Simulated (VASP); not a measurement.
# O (R-3m) in VASP: notebook, part 2 of 2

VASP 6.6.1. The steps go on from the part before.

### Step 3. Relaxation of cell and atoms, LDA, target pressure 30 GPa, at which the enthalpy is minimised

This run uses another cell than the first one, of 11.96 Å³/atom.

Input file INCAR:

```
SYSTEM = O
ALGO = Normal
EDIFF = 1E-7
EDIFFG = -0.01
ENCUT = 600
GGA = CA
GGA_COMPAT = .FALSE.
IBRION = 2
ISIF = 3
ISMEAR = 1
LASPH = .TRUE.
LCHARG = .FALSE.
LREAL = .FALSE.
LWAVE = .FALSE.
NELM = 120
NELMIN = 4
NSW = 60
PREC = Accurate
PSTRESS = 300.0
SIGMA = 0.01
```

Input file KPOINTS:

```
k-points
0
G
  9 9 9
  0 0 0
```

Input file POSCAR:

```
O
1.0
    1.4233500000      0.8217720000      3.4083000000
   -1.4233500000      0.8217720000      3.4083000000
    0.0000000000     -1.6435430000      3.4083000000
O
2
Direct
    0.0577000000      0.0577000000      0.0577000000
    0.9423000000      0.9423000000      0.9423000000
```

Potentials or basis: VASP PAW LDA potentials, release 64 (O).

Command:

```bash
cat potpaw_LDA.64/O/POTCAR > POTCAR
mpirun -np 1 vasp_std > vasp.out
```

OUTCAR:

```text
SYSTEM = O
   EDIFF = 1E-7
   EDIFFG = -0.01
   ENCUT = 600
   GGA = CA
   IBRION = 2
   ISIF = 3
   ISMEAR = 1
   LASPH = .TRUE.
   LREAL = .FALSE.
   NELM = 120
   NELMIN = 4
   NSW = 60
   PREC = Accurate
   PSTRESS = 300.0

 ion  position               nearest neighbor table
   1  0.058  0.058  0.058-   2 1.18
   2  0.942  0.942  0.942-   1 1.18

  LATTYP: Found a trigonal (rhomboedric) cell.
 ALAT       =     3.7838794025
 COS(alpha) =     0.7170048616

  Lattice vectors:

 A1 = (   1.4233500000,   0.8217720000,   3.4083000000)
 A2 = (  -1.4233500000,   0.8217720000,   3.4083000000)
 A3 = (   0.0000000000,  -1.6435430000,   3.4083000000)

Analysis of symmetry for initial positions (statically):
=====================================================================
 Subroutine PRICEL returns:
 Original cell was already a primitive cell.

 Routine SETGRP: Setting up the symmetry group for a
 trigonal (rhombohedral) supercell.

 Subroutine GETGRP returns: Found 12 space group operations
 (whereof 12 operations were pure point group operations)
 out of a pool of 12 trial point group operations.

The static configuration has the point symmetry D_3d.

Analysis of symmetry for dynamics (positions and initial velocities):
=====================================================================
[... 146 lines left out ...]
 maximum number of plane-waves:       812
   NGX = 15   NGY = 15   NGZ = 15

--------------------------------------- Ionic step        1  -------------------------------------------

 number of electron      12.0000001 magnetization

 Free energy of the ion-electron system (eV)
  ---------------------------------------------------
  ext. energy  EPLUGINS =         0.00000000
  ---------------------------------------------------
  free energy    TOTEN  =       -10.50593680 eV

  energy without entropy =      -10.50581221  energy(sigma->0) =      -10.50589527

 E-fermi :   0.1345     XC(G=0):  -9.9210

 val. band max:        0.1325618028   @ k =  -0.2222  -0.4444   0.1111
 cond. band min:       0.1357437062   @ k =  -0.3333   0.1111  -0.0000
 fundamental gap:      0.0031819034
 Fermi energy:         0.1345220283
[... 731 lines left out ...]
 k-point    24 :       0.4444    0.4444    0.0000
  band No.  band energies     occupation
      1     -20.9446      2.00000
      2     -10.8905      2.00000
      3      -5.4464      2.00000
      4      -3.0016      2.00000
      5      -1.3477      2.00000
      6       0.5591      2.00000
      7       4.5916      0.00000
      8      10.6025      0.00000
      9      18.2292      0.00000
     10      23.4980      0.00000

 [... further k-points ...]

[... ionic steps 4 to 19 ...]

--------------------------------------- Ionic step       20  -------------------------------------------

 number of electron      12.0000001 magnetization

------------------------ aborting loop because EDIFF is reached ----------------------------------------
[... 71 lines left out ...]
--------------------------------------- Ionic step       22  -------------------------------------------

 number of electron      12.0000001 magnetization

 Free energy of the ion-electron system (eV)
  ---------------------------------------------------
  ext. energy  EPLUGINS =         0.00000000
  ---------------------------------------------------
  free energy    TOTEN  =       -10.77107004 eV

  energy without entropy =      -10.77104580  energy(sigma->0) =      -10.77106196

 E-fermi :   4.7427     XC(G=0): -12.8942

 val. band max:        4.7394497338   @ k =  -0.1111   0.3333   0.1111
 cond. band min:       4.7526721459   @ k =  -0.4444  -0.4444   0.3333
 fundamental gap:      0.0132224122
 Fermi energy:         4.7427368947
[... 345 lines left out ...]
  energy  without entropy=      -10.7710458001  energy(sigma->0) =      -10.77106196

  enthalpy is  TOTEN    =        -8.1221971560 eV   P V=        2.6488728873

 reached required accuracy - stopping structural energy minimisation
```

CONTCAR:

```text
O
   1.00000000000000
     1.1198223462751078    0.6465302453214001    3.2565778482824719
    -1.1198223462751078    0.6465302453214001    3.2565778482824719
     0.0000000000000000   -1.2930594086663276    3.2565777841785639
  O
     2
Direct
     0.0617493918766420    0.0617493918766420    0.0617493920827946
     0.9382506081233580    0.9382506081233580    0.9382506079172054

  0.00000000E+00  0.00000000E+00  0.00000000E+00
  0.00000000E+00  0.00000000E+00  0.00000000E+00
```

It took 7.1 min on 1 thread of Intel Xeon 8481C, shared host; peak memory 0.16 GiB.

Results:

```
Free energy                                                : -10.7711 eV
Relaxed volume                                             : 7.07 Å³/atom
Relaxed cell                                               : a = 3.504 Å, b = 3.504 Å, c = 3.504 Å, α = 37.28°, β = 37.28°, γ = 37.28°
Space group after relaxing (to 0.1 Å)                      : R-3m (No. 166)
Energy change on relaxing (the run minimises the enthalpy) : -132.6 meV/atom
Ionic steps                                                : 22
Pressure after relaxing                                    : 30.0 GPa
Band gap on the k mesh                                     : zero (bands 6 and 7 overlap by 3.89 eV)
```

Step by step:
```tsv
step	energy change (eV)	largest force (eV/Å)	pressure (GPa)	volume (Å³)
1	0.0000	3.4981	1.41	23.92
2	1.2907	8.4478	-30.47	17.12
3	0.0343	5.5714	-24.41	20.79
4	-0.1249	5.4241	-19.06	17.87
5	-0.0889	5.4193	-3.99	15.29
6	1.4248	6.2976	103.31	10.88
7	-0.0086	5.3404	6.62	14.38
8	-0.2218	1.2124	31.47	14.41
9	-0.2346	0.4100	25.44	14.40
10	-0.2346	0.2754	25.93	14.40
11	-0.2390	0.2211	26.76	14.35
12	-0.2448	0.0029	29.49	14.18
13	-0.1977	0.5604	37.40	13.82
14	-0.2181	0.4216	35.09	13.92
15	-0.2298	1.4823	25.88	14.04
16	-0.2266	0.1628	32.30	13.95
17	-0.2427	0.1130	31.27	14.03
18	-0.2678	0.0310	29.65	14.16
19	-0.2666	0.0345	29.72	14.15
20	-0.2646	0.0995	30.42	14.14
21	-0.2661	0.0050	29.93	14.15
22	-0.2651	0.0010	30.00	14.15
```

Final structure:
```cif
data_structure
_symmetry_space_group_name_H-M 'P 1'
_symmetry_Int_Tables_number 1
_cell_length_a 3.5039
_cell_length_b 3.5039
_cell_length_c 3.5039
_cell_angle_alpha 37.277
_cell_angle_beta 37.277
_cell_angle_gamma 37.277
_cell_volume 14.15
loop_
_atom_site_label
_atom_site_type_symbol
_atom_site_fract_x
_atom_site_fract_y
_atom_site_fract_z
_atom_site_occupancy
O1 O 0.06175 0.06175 0.06175 1
O2 O 0.93825 0.93825 0.93825 1
```

Caveat: the cell is relaxed towards a set pressure, so the run minimises the enthalpy, not the energy; the standard files for N, O and F lose accuracy on very short bonds; spin is off for a triplet molecule; the volume moved by over 15 % at a fixed basis, so the end points are rough.
